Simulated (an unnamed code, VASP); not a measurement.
## CrO2 in VASP and in the unnamed code

```xyz
6
Lattice="4.4031 0.0000 0.0000 0.0000 4.4031 0.0000 0.0000 0.0000 2.9128" Properties=species:S:1:pos:R:3 pbc="T T T"
Cr    0.0000    0.0000    0.0000
Cr    2.2015    2.2015    1.4564
O     1.3330    1.3330    0.0000
O     0.8685    3.5346    1.4564
O     3.0700    3.0700    0.0000
O     3.5346    0.8685    1.4564
```

Alike in both runs: task single point; functional r2SCAN; k mesh 6 × 6 × 10; occupations gaussian, width 0.05 eV; no spin polarisation.

|  | VASP | unnamed code |
| --- | --- | --- |
| version | VASP 6.6.1 | unnamed code |
| potentials or method | VASP PAW PBE potentials, release 64 (Cr_sv, O) | scalar-relativistic, plane waves, PAW |
| plane-wave cutoff (eV) | 770 | 500 |
| valence electrons in the cell | 52 | 52 |

|  | VASP | unnamed code | unnamed code less VASP |
| --- | --- | --- | --- |
| gap on the k mesh at the Fermi level (eV) | none | none | - |
| pressure (GPa) | -9.9 | -9.5 | +0.46 |
| traceless stress, the component that is largest in VASP (GPa) | -16.11 | -16.13 | -0.028 |
| rms of the force components (eV/Å) | 0.238 | 0.236 | -0.0016 |

VASP's potentials were made for PBE, not for r2SCAN. Atom by atom the forces differ by 0.002 eV/Å (rms over components). A gap of «none» marks a metal or a gap that the smearing closes.

Run times:

- unnamed code: 4.2 s of wall time on 4 threads of an Arm Neoverse V2, started by `dft run input.yaml --threads 4 --pin off --max-ram 10240MiB --backend cpu --events-out ev --progress --plain --runs-dir out`.

Each run was timed once on a shared host, so it is rough. A run may also have computed things that aren't shown. The unnamed code was a development build.
